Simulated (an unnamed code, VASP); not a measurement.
BAs in VASP and in the unnamed code

```
CELL_PARAMETERS angstrom
0.00000 2.35894 2.35894
2.35894 0.00000 2.35894
2.35894 2.35894 0.00000
ATOMIC_POSITIONS crystal
B 0.00000 0.00000 0.00000
As 0.25000 0.25000 0.25000
```

Alike in both runs: task relaxation of the atoms; functional r2SCAN; k mesh 10 × 10 × 10; occupations fermi-dirac, width 0.02 eV; no spin polarisation.

```csv
,VASP,unnamed code
version,VASP 6.6.1,unnamed code
potentials or method,"VASP PAW PBE potentials, release 64 (B, As)",PAW plane waves
plane-wave cutoff (eV),520,500
valence electrons in the cell,8,18
```

|  | VASP | unnamed code | unnamed code less VASP |
| --- | --- | --- | --- |
| gap on the k mesh at the Fermi level, each at its own relaxed structure (eV) | 1.33 | 1.33 | +0.001 |

VASP's potentials were made for PBE, not for r2SCAN. VASP's potentials hold 8 valence electrons a cell and the unnamed code's 18, so a difference there can come from the potentials and not from the codes. The unnamed code's warnings: stress scf threshold loose.

Noted on VASP's run: the relaxation stopped at its first step, so nothing moved.

Time and hardware:

- unnamed code: 5 s of wall time on 2 threads of an Arm Neoverse V1, started by `dft run input.yaml --threads 2 --pin off --max-ram 5632MiB --backend cpu --events-out ev --progress --plain --runs-dir out`.

Each time is that of a single run on a host shared with other jobs, which can slow it. The unnamed code's time covers its whole relaxation. The unnamed code was a development build.
